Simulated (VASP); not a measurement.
Set up this calculation in VASP 6.6.1, as the native input.

- Task: single point
- Functional: LDA
- Potentials or basis: VASP PAW LDA potentials, release 64 (Mn_pv, Hg)
- Cutoff: 500 eV
- k mesh: 9 × 9 × 9
- Occupations: fermi-dirac, width 0.1 eV
- Spin: collinear spin, ferromagnetic start
- Starting moments: [4.0, 0.0] μB
- Dipole correction: no
- Further INCAR settings: ALGO = Normal; EDIFF = 1e-06; NBANDS = 24

The structure of MnHg lies in POSCAR:

```
MnHg
1.0
    3.3150000000      0.0000000000      0.0000000000
    0.0000000000      3.3150000000      0.0000000000
    0.0000000000      0.0000000000      3.3150000000
Mn Hg
1 1
Direct
    0.5000000000      0.5000000000      0.5000000000
    0.0000000000      0.0000000000      0.0000000000
```

These files were run (other wordings do the same):

INCAR

```
SYSTEM = MnHg
PREC = Accurate
ENCUT = 500
EDIFF = 1E-6
ISMEAR = -1
SIGMA = 0.1
LREAL = .False.
LASPH = .True.
NELM = 200
ALGO = Normal
ISIF = 2
LWAVE = .False.
LCHARG = .False.
ISPIN = 2
MAGMOM = 4 0
LORBIT = 11
LMAXMIX = 4
GGA = CA
NBANDS = 24
GGA_COMPAT = .False.
```

KPOINTS

```
regular mesh
0
Gamma
  9 9 9
  0 0 0
```

Potentials or basis: VASP PAW LDA potentials, release 64 (Mn_pv, Hg).

Launch:

```bash
$ cat potpaw_LDA.64/Mn_pv/POTCAR potpaw_LDA.64/Hg/POTCAR > POTCAR
$ mpirun -np 1 vasp_std > vasp.out
```

It gave:

| Item | Value |
| --- | --- |
| Pressure | -9.9 GPa |
| Net moment | 3.72 μB per cell |
| Site moments | Mn +3.61; Hg -0.04 μB |
| Valence electrons inside the program's atomic spheres | Mn 11.44; Hg 10.58 |

Caveat: the cell stands under tension.

Wall time 32 s on 1 thread of Intel(R) Xeon(R) Processor (Emerald Rapids), on a shared host, peak memory 0.17 GiB.
